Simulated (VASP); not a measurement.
# Ir in VASP: a series of runs

The runs below take Ir through single point, relaxation of the atoms, with PBEsol.

Program: VASP 6.6.1. These are calculated values, not measurements. Logs are shortened: lines on timing, memory, paths and dates and some standing lists are left out, and cuts for length are marked.

### Step 1. The cell of the first run

The cell holds a slab with vacuum, 5 atoms: a = 2.708 Å, b = 2.708 Å, c = 23.846 Å, α = 90.00°, β = 90.00°, γ = 120.00°.

### Step 2. Single point, PBEsol

INCAR reads:

```
SYSTEM = Ir
PREC = Accurate
ENCUT = 520
EDIFF = 1E-6
ISMEAR = 0
SIGMA = 0.1
LREAL = .FALSE.
LASPH = .TRUE.
NELM = 60
ALGO = Fast
ISIF = 2
LWAVE = .FALSE.
LCHARG = .TRUE.
GGA = PS
LELF = .TRUE.
LVHAR = .TRUE.
NBANDS = 30
```

KPOINTS reads:

```
regular mesh
0
G
  15 15 1
  0 0 0
```

POSCAR reads:

```
Ir
1.0
    2.7083818992      0.0000000000      0.0000000000
   -1.3541909496      2.3455275278      0.0000000000
    0.0000000000      0.0000000000     23.8455382420
Ir
5
Direct
    0.6666666667      0.3333333333      0.3145242487
    0.3333333333      0.6666666667      0.4072621243
    0.0000000000      0.0000000000      0.5000000000
    0.6666666667      0.3333333333      0.5927378757
    0.3333333333      0.6666666667      0.6854757513
```

Potentials or basis: VASP PAW PBE potentials, release 64 (Ir).

Launch:

```sh
$ cat potpaw_PBE.64/Ir/POTCAR > POTCAR
$ mpirun -np 1 vasp_std > vasp.out
```

OUTCAR:

```text
SYSTEM = Ir
   PREC = Accurate
   ENCUT = 520
   EDIFF = 1E-6
   ISMEAR = 0
   LREAL = .FALSE.
   LASPH = .TRUE.
   NELM = 60
   ISIF = 2
   GGA = PS

 ion  position               nearest neighbor table
   1  0.667  0.333  0.315-   2 2.71   2 2.71   2 2.71
   2  0.333  0.667  0.407-   1 2.71   1 2.71   1 2.71   3 2.71   3 2.71   3 2.71
   3  0.000  0.000  0.500-   2 2.71   4 2.71   2 2.71   4 2.71   4 2.71   2 2.71
   4  0.667  0.333  0.593-   5 2.71   5 2.71   5 2.71   3 2.71   3 2.71   3 2.71
   5  0.333  0.667  0.685-   4 2.71   4 2.71   4 2.71

  LATTYP: Found a hexagonal cell.
 ALAT       =     2.7083818992
 C/A-ratio  =     8.8043485481

  Lattice vectors:

 A1 = (   2.7083818992,   0.0000000000,   0.0000000000)
 A2 = (  -1.3541909496,   2.3455275278,   0.0000000000)
 A3 = (   0.0000000000,   0.0000000000,  23.8455382420)

Analysis of symmetry for initial positions (statically):
=====================================================================
 Subroutine PRICEL returns:
 Original cell was already a primitive cell.

 Routine SETGRP: Setting up the symmetry group for a
 hexagonal supercell.

 Subroutine GETGRP returns: Found 12 space group operations
 (whereof 12 operations were pure point group operations)
 out of a pool of 24 trial point group operations.

The static configuration has the point symmetry D_3d.

Analysis of symmetry for dynamics (positions and initial velocities):
=====================================================================
 Subroutine PRICEL returns:
 Original cell was already a primitive cell.

 Routine SETGRP: Setting up the symmetry group for a
 hexagonal supercell.

 Subroutine GETGRP returns: Found 12 space group operations
 (whereof 12 operations were pure point group operations)
 out of a pool of 24 trial point group operations.

The dynamic configuration has the point symmetry D_3d.

 Subroutine INISYM returns: Found 12 space group operations
 (whereof 12 operations are pure point group operations),
 and found     1 'primitive' translations

----------------------------------------------------------------------------------------

                                     Primitive cell

  volume of cell :     151.4808

  direct lattice vectors                    reciprocal lattice vectors
     2.708381899  0.000000000  0.000000000     0.369224148  0.213171661  0.000000000
    -1.354190950  2.345527528  0.000000000     0.000000000  0.426343323  0.000000000
     0.000000000  0.000000000 23.845538242     0.000000000  0.000000000  0.041936566

[... 92 lines left out ...]
   NSW    =      0    number of steps for IOM
   IBRION =     -1    ionic relax: 0-MD 1-quasi-New 2-CG
   NFREE  =      0    steps in history (QN), initial steepest desc. (CG)
   ISIF   =      2    stress and relaxation
   ISYM   =      2    0-nonsym 1-usesym 2-fastsym
   POTIM  = 0.5000    time-step for ionic-motion
   TEBEG  =    0.0;   TEEND  =   0.0 temperature during run
   PSTRESS=    0.0 pullay stress
   NELECT =      45.0000    total number of electrons
   NUPDOWN=      -1.0000    fix difference up-down
   EMIN   =  10.00;   EMAX   =-10.00  energy-range for DOS
   EFERMI =   0.00;   METHOD = LEGACY
   ISMEAR =     0;   SIGMA  =   0.10  broadening in eV -4-tet -1-fermi 0-gaus
   EFERMI_NEDOS =   21; number of points for ismear=-14 and -15
   IALGO  =     68    algorithm
   IMIX   =      4    mixing-type and parameters
     AMIX     =   0.40;   BMIX     =  1.00
     AMIX_MAG =   1.60;   BMIX_MAG =  1.00
  volume/ion in A,a.u.               =      30.30       204.45
  Fermi-wavevector in a.u.,A,eV,Ry     =   1.092345  2.064233 16.234710  1.193218
  Thomas-Fermi vector in A             =   2.228609
   LORBIT       =      0    0 simple, 1 ext, 2 COOP (PROOUT), +10 PAW based schemes
   GGA     = PS    functional components
   LHFCALC =     F    Hartree Fock is set to
   AEXX    =    0.0000 exact exchange contribution
   IVDW    =     0    specifies the selected vdW correction
   LEPSILON=     F    determine dielectric tensor
   LRPA    =     F    only Hartree local field effects (RPA)
 non-spin polarized calculation
 RMM-DIIS sequential band-by-band and
 Gauss-broadening in eV      SIGMA  =   0.10
  energy-cutoff  :      520.00
  volume of cell :      151.48
 maximum number of plane-waves:      4119
   NGX = 11   NGY = 11   NGZ = 89

 number of electron      45.0000002 magnetization

 Free energy of the ion-electron system (eV)
  ---------------------------------------------------
  ext. energy  EPLUGINS =         0.00000000
  ---------------------------------------------------
  free energy    TOTEN  =       -46.98873047 eV

  energy without entropy =      -46.96304359  energy(sigma->0) =      -46.97588703

 E-fermi :   1.7111     XC(G=0):  -7.3863

 val. band max:        1.6986999955   @ k =   0.2667   0.2667   0.0000
 cond. band min:       1.7118770820   @ k =   0.3333   0.1333   0.0000
 fundamental gap:      0.0131770866
 Fermi energy:         1.7111282828

 k-point     1 :       0.0000    0.0000    0.0000
  band No.  band energies     occupation
      1      -9.0987      2.00000
      2      -8.0197      2.00000
      3      -6.8158      2.00000
      4      -6.1968      2.00000
      5      -6.1177      2.00000
      6      -2.4573      2.00000
[... 781 lines left out ...]
     29       7.3546      0.00000
     30       7.8709      0.00000

 [... further k-points ...]

------------------------ aborting loop because EDIFF is reached ----------------------------------------

  FORCE on cell =-STRESS in cart. coord.  units (eV):
  Direction    XX          YY          ZZ          XY          YZ          ZX
  --------------------------------------------------------------------------------------
  -------------------------------------------------------------------------------------
  Total       -4.5957292     -4.5957292     -2.6005485     -0.0000000      0.0000000     -0.0000000
  in kB      -48.6079653    -48.6079653    -27.5054007     -0.0000000      0.0000000     -0.0000000
  external PRESSURE =     -41.5737771 kB  Pullay stress =       0.0000000 kB

 VOLUME and BASIS-vectors are now :
 -----------------------------------------------------------------------------
  energy-cutoff  :      520.00
  volume of cell :      151.48
      direct lattice vectors                 reciprocal lattice vectors
     2.708381899  0.000000000  0.000000000     0.369224148  0.213171661  0.000000000
    -1.354190950  2.345527528  0.000000000     0.000000000  0.426343323  0.000000000
     0.000000000  0.000000000 23.845538242     0.000000000  0.000000000  0.041936566

 POSITION                                       TOTAL-FORCE (eV/Angst)
 -----------------------------------------------------------------------------------
      1.35419      0.78184      7.50000        -0.000000     -0.000000      0.484878
     -0.00000      1.56369      9.71138        -0.000000      0.000000     -0.390465
      0.00000      0.00000     11.92277         0.000000     -0.000000     -0.000000
      1.35419      0.78184     14.13415         0.000000     -0.000000      0.390465
     -0.00000      1.56369     16.34554         0.000000      0.000000     -0.484878
 -----------------------------------------------------------------------------------
    total drift:                               -0.000000     -0.000000      0.000000

  FREE ENERGIE OF THE ION-ELECTRON SYSTEM (eV)
  ---------------------------------------------------
  free  energy   TOTEN  =       -46.9887304735 eV

  energy  without entropy=      -46.9630435939  energy(sigma->0) =      -46.97588703
```

OSZICAR:

```text
N       E                     dE             d eps       ncg     rms          rms(c)
DAV:   1     0.460352319028E+03    0.46035E+03   -0.18727E+04  1620   0.132E+03
DAV:   2    -0.128735288227E+02   -0.47323E+03   -0.43247E+03  1656   0.409E+02
DAV:   3    -0.485168320487E+02   -0.35643E+02   -0.32371E+02  2200   0.110E+02
[... 19 lines left out ...]
RMM:  23    -0.469887248334E+02   -0.36988E-05   -0.53785E-07   930   0.350E-03    0.194E-03
RMM:  24    -0.469887259722E+02   -0.11388E-05   -0.14351E-07   697   0.240E-03    0.183E-03
RMM:  25    -0.469887282273E+02   -0.22550E-05   -0.19664E-07   868   0.290E-03    0.972E-04
RMM:  26    -0.469887297637E+02   -0.15365E-05   -0.72205E-08   373   0.140E-03    0.967E-04
RMM:  27    -0.469887304735E+02   -0.70974E-06   -0.50731E-08   448   0.148E-03
   1 F= -.46988730E+02 E0= -.46975887E+02  d E =-.256869E-01
```

Run time: 4.2 min. Hardware: 1 thread of Intel Xeon Platinum 8259CL at 2.50GHz (Skylake/Cascade Lake), shared host; peak memory 0.3 GiB.

Results:

```yaml
Free_energy: -46.9887 eV
Largest_force: 0.485 eV/Å
Band_gap_on_the_k_mesh: zero (an odd number of electrons rules out a gap without spin polarisation)
```

Forces on the atoms (eV/Å):
```
Ir   0.000  0.000  0.485
Ir   0.000  0.000 -0.390
Ir   0.000  0.000  0.000
Ir   0.000  0.000  0.390
Ir   0.000  0.000 -0.485
```

Caveat: there is no dipole correction, which matters where the two faces differ; the PAW data sets were made with another functional, which shifts forces and pressure a little; spin-orbit coupling is left out, which moves the levels of the heavy elements.

### Step 3. Single point, PBEsol

This run uses another cell than the first one.

INCAR reads:

```
SYSTEM = Ir
  PREC = Accurate
  ENCUT = 520
  EDIFF = 1E-7
  ISMEAR = 0
  SIGMA = 0.1
  LREAL = .False.
  LASPH = .True.
  NELM = 80
  ALGO = Normal
  ISIF = 2
  LWAVE = .False.
  LCHARG = .True.
  LDIPOL = .True.
  IDIPOL = 3
  DIPOL = 0.5 0.5 0.500
  GGA = PS
  LELF = .True.
  LVHAR = .True.
  LVACPOTAV = .True.
  NBANDS = 30
```

KPOINTS reads:

```
regular mesh
0
Gamma
  15 15 1
  0 0 0
```

POSCAR reads:

```
Ir
1.0
    2.7083818992      0.0000000000      0.0000000000
   -1.3541909496      2.3455275278      0.0000000000
    0.0000000000      0.0000000000     15.8455382420
Ir
5
Direct
    0.6666666667      0.3333333333      0.2208823674
    0.3333333333      0.6666666667      0.3604411837
    0.0000000000      0.0000000000      0.5000000000
    0.6666666667      0.3333333333      0.6395588163
    0.3333333333      0.6666666667      0.7791176326
```

Potentials or basis: VASP PAW PBE potentials, release 64 (Ir).

Launch:

```sh
$ cat potpaw_PBE.64/Ir/POTCAR > POTCAR
$ mpirun -np 1 vasp_std > vasp.out
```

OUTCAR:

```text
SYSTEM = Ir
   PREC = Accurate
   ENCUT = 520
   EDIFF = 1E-7
   ISMEAR = 0
   LREAL = .False.
   LASPH = .True.
   NELM = 80
   ISIF = 2
   GGA = PS

 ion  position               nearest neighbor table
   1  0.667  0.333  0.221-   2 2.71   2 2.71   2 2.71
   2  0.333  0.667  0.360-   1 2.71   1 2.71   3 2.71   3 2.71   3 2.71   1 2.71
   3  0.000  0.000  0.500-   2 2.71   4 2.71   2 2.71   4 2.71   4 2.71   2 2.71
   4  0.667  0.333  0.640-   5 2.71   5 2.71   3 2.71   3 2.71   3 2.71   5 2.71
   5  0.333  0.667  0.779-   4 2.71   4 2.71   4 2.71

  LATTYP: Found a hexagonal cell.
 ALAT       =     2.7083818992
 C/A-ratio  =     5.8505553617

  Lattice vectors:

 A1 = (   2.7083818992,   0.0000000000,   0.0000000000)
 A2 = (  -1.3541909496,   2.3455275278,   0.0000000000)
 A3 = (   0.0000000000,   0.0000000000,  15.8455382420)

Analysis of symmetry for initial positions (statically):
=====================================================================
 Subroutine PRICEL returns:
 Original cell was already a primitive cell.

 Routine SETGRP: Setting up the symmetry group for a
 hexagonal supercell.

[... 178 lines left out ...]
 val. band max:        5.4299522718   @ k =   0.2667   0.2667   0.0000
 cond. band min:       5.4434638918   @ k =   0.3333   0.1333   0.0000
 fundamental gap:      0.0135116200
 Fermi energy:         5.4421944324

 k-point     1 :       0.0000    0.0000    0.0000
  band No.  band energies     occupation
      1      -5.3688      2.00000
      2      -4.2896      2.00000
      3      -3.0861      2.00000
      4      -2.4670      2.00000
      5      -2.3876      2.00000
      6       1.2722      2.00000
[... 781 lines left out ...]
     29      11.0842      0.00000
     30      11.5976      0.00000

 [... further k-points ...]

------------------------ aborting loop because EDIFF is reached ----------------------------------------

  FORCE on cell =-STRESS in cart. coord.  units (eV):
  Direction    XX          YY          ZZ          XY          YZ          ZX
  --------------------------------------------------------------------------------------
  -------------------------------------------------------------------------------------
  Total       -4.5882858     -4.5882858     -2.5893193      0.0000000      0.0000000     -0.0000000
  in kB      -73.0303881    -73.0303881    -41.2134290      0.0000000      0.0000000     -0.0000000
  external PRESSURE =     -62.4247351 kB  Pullay stress =       0.0000000 kB

 VOLUME and BASIS-vectors are now :
 -----------------------------------------------------------------------------
  energy-cutoff  :      520.00
  volume of cell :      100.66
      direct lattice vectors                 reciprocal lattice vectors
     2.708381899  0.000000000  0.000000000     0.369224148  0.213171661  0.000000000
    -1.354190950  2.345527528  0.000000000     0.000000000  0.426343323  0.000000000
     0.000000000  0.000000000 15.845538242     0.000000000  0.000000000  0.063109248

 POSITION                                       TOTAL-FORCE (eV/Angst)
 -----------------------------------------------------------------------------------
      1.35419      0.78184      3.50000        -0.000000      0.000000      0.484236
     -0.00000      1.56369      5.71138         0.000000      0.000000     -0.389328
      0.00000      0.00000      7.92277        -0.000000      0.000000      0.000000
      1.35419      0.78184     10.13415         0.000000     -0.000000      0.389328
     -0.00000      1.56369     12.34554        -0.000000      0.000000     -0.484236
 -----------------------------------------------------------------------------------
    total drift:                               -0.000000      0.000000      0.000000

  FREE ENERGIE OF THE ION-ELECTRON SYSTEM (eV)
  ---------------------------------------------------
  free  energy   TOTEN  =       -46.9883138139 eV

  energy  without entropy=      -46.9625971296  energy(sigma->0) =      -46.97545547
```

OSZICAR:

```text
N       E                     dE             d eps       ncg     rms          rms(c)
DAV:   1     0.473514402031E+03    0.47351E+03   -0.19687E+04  1620   0.142E+03
DAV:   2    -0.181961314402E+02   -0.49171E+03   -0.45856E+03  1656   0.435E+02
DAV:   3    -0.490814933231E+02   -0.30885E+02   -0.28625E+02  2188   0.114E+02
[... 13 lines left out ...]
DAV:  17    -0.469883147529E+02    0.21796E-05   -0.29695E-05  2410   0.422E-02    0.131E-02
DAV:  18    -0.469883145974E+02    0.15555E-06   -0.15927E-06  1694   0.137E-02    0.106E-02
DAV:  19    -0.469883139666E+02    0.63077E-06   -0.74926E-07  1454   0.850E-03    0.485E-03
DAV:  20    -0.469883138311E+02    0.13548E-06   -0.97887E-07  1724   0.739E-03    0.155E-03
DAV:  21    -0.469883138139E+02    0.17171E-07   -0.73095E-08  1046   0.331E-03
   1 F= -.46988314E+02 E0= -.46975455E+02  d E =-.257167E-01
```

Wall time 2.1 min (1 thread of Intel Xeon Platinum 8259CL at 2.50GHz (Skylake/Cascade Lake), shared host); peak memory 0.23 GiB.

Results:

```yaml
Free_energy: -46.9883 eV
Largest_force: 0.484 eV/Å
Band_gap_on_the_k_mesh: zero (an odd number of electrons rules out a gap without spin polarisation)
```

Forces in eV/Å, atoms in the order of the input:
```
Ir   0.000  0.000  0.484
Ir   0.000  0.000 -0.389
Ir   0.000  0.000  0.000
Ir   0.000  0.000  0.389
Ir   0.000  0.000 -0.484
```

Caveat: the PAW data sets were made with another functional, which shifts forces and pressure a little; spin-orbit coupling is left out, which moves the levels of the heavy elements.

(Part 1 of 3 ends here.)

The gap in the log of VASP goes by the Fermi energy; the results here count the filled bands.